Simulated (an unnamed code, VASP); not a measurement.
InP: VASP beside the unnamed code

INCAR

```
ALGO = Normal
EDIFF = 1E-6
ENCUT = 500
GGA = PE
GGA_COMPAT = False
ISIF = 2
ISMEAR = 1
LASPH = True
LCHARG = False
LREAL = False
LWAVE = False
NBANDS = 16
NELM = 120
PREC = Accurate
SIGMA = 0.1
```

Contents of KPOINTS:

```
k-points
0
Gamma
  3 3 3
```

Contents of POSCAR:

```
InP
1.0
    0.0000000000      2.9305000000      2.9305000000
    2.9305000000      0.0000000000      2.9305000000
    2.9305000000      2.9305000000      0.0000000000
In P
1 1
Direct
    0.0040627447      0.0019327190     -0.0073022053
    0.2349391919      0.2428352409      0.2770695133
```

Input for the unnamed code:

```yaml
crystal:
  lattice:
    - [0.0, 2.9305, 2.9305]
    - [2.9305, 0.0, 2.9305]
    - [2.9305, 2.9305, 0.0]
  atoms:
    - { symbol: In, position: [0.00406274466203258, 0.0019327189640331514, -0.007302205330590843] }
    - { symbol: P, position: [0.23493919194935745, 0.24283524092742872, 0.2770695133039342] }
basis:
  ecutwfc: 550.0
kpoints:
  mp_grid:
    grid: [3, 3, 3]
hamiltonian:
  xc: pbe
  pseudopotentials:
    kind: paw
scf:
  occupations:
    method: methfessel_paxton
output:
  forces: true
```

Alike in both runs: task single point; functional PBE; k mesh 3 × 3 × 3; no spin polarisation.

|  | VASP | unnamed code |
| --- | --- | --- |
| version | VASP 6.6.1 | unnamed code |
| potentials or method | VASP PAW PBE potentials, release 64 (In_d, P), cutoff 500 eV | plane waves, PAW |
| occupations | methfessel-paxton of order 1, width 0.1 eV | methfessel-paxton of order 1 |
| valence electrons in the cell | 18 | 18 |

|  | VASP | unnamed code | unnamed code less VASP |
| --- | --- | --- | --- |
| rms of the force components (eV/Å) | 0.697 | 0.704 | +0.0068 |

Atom by atom the forces differ by 0.008 eV/Å (rms over components).

The k mesh is coarse, so the values compare programs but aren't converged.
